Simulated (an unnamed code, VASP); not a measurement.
# Two plane-wave programs on Al

File INCAR:

```
SYSTEM = Al
  PREC = Accurate
  ENCUT = 400
  EDIFF = 1E-6
  ISMEAR = 0
  SIGMA = 0.1
  LREAL = .FALSE.
  LASPH = .TRUE.
  NELM = 120
  ALGO = Normal
  ISIF = 2
  LWAVE = .FALSE.
  LCHARG = .FALSE.
  GGA = CA
  NBANDS = 10
  GGA_COMPAT = .FALSE.
```

KPOINTS

```
Automatic mesh
0
G
  10 10 8
  0 0 0
```

File POSCAR:

```
Al
1.0
    2.0020447520     -5.7449723259      0.0000000000
    2.0020447520      5.7449723259      0.0000000000
    0.0000000000      0.0000000000      4.3371641300
Al
2
Direct
    0.4318146300      0.5681853700      0.7500000000
    0.5681853700      0.4318146300      0.2500000000
```

Input for the unnamed code:

```yaml
crystal:
  lattice:
    - [2.002044752, -5.7449723259, 0.0]
    - [2.002044752, 5.7449723259, 0.0]
    - [0.0, 0.0, 4.33716413]
  atoms:
    - { symbol: Al, position: [0.43181463, 0.56818537, 0.75] }
    - { symbol: Al, position: [0.56818537, 0.43181463, 0.25] }
basis:
  ecutwfc: 420
  fft_grid_basis: typed
kpoints:
  mp_grid: { grid: [10, 10, 8] }
hamiltonian:
  xc: lda
scf:
  occupations: { method: gaussian, width: 0.1 }
output:
  forces: true
  stress: true
  eigenvalues: true
  bader: true
  write_density: true
  volumetric_format: npy
```

Alike in both runs: task single point; functional LDA; k mesh 10 × 10 × 8; occupations gaussian, width 0.1 eV; no spin polarisation.

|  | VASP | unnamed code |
| --- | --- | --- |
| version | VASP 6.6.1 | unnamed code |
| potentials or method | VASP PAW LDA potentials, release 64 (Al), cutoff 400 eV | scalar-relativistic, plane waves, PAW |
| valence electrons in the cell | 6 | 6 |

```tsv
	VASP	unnamed code	unnamed code less VASP
gap on the k mesh at the Fermi level (eV)	none	none	-
rms of the force components (eV/Å)	0.148	0.149	+0.0019
```

LDA's correlation is that of Perdew and Zunger in VASP and of Perdew and Wang (1992) in the unnamed code. Atom by atom the forces differ by 0.002 eV/Å (rms over components). A gap of «none» marks a metal or a gap that the smearing closes.

Run times:

|  | unnamed code | VASP |
| --- | --- | --- |
| wall time | 18 s | not given |
| run on | 1 thread | 1 core |
| processor | AMD EPYC 9R45 (Zen 5) | Intel Xeon Platinum 8375C (Ice Lake) |
| launch command | `dft run input.yaml --threads 1 --pin off --max-ram 2560MiB --backend cpu --events-out ev --progress --plain --runs-dir out` | `mpirun -np 1 vasp_std > vasp.out` |

Each time is that of a single run on a host shared with other jobs, which can slow it. A time includes anything else that the run computed. The unnamed code was a development build.
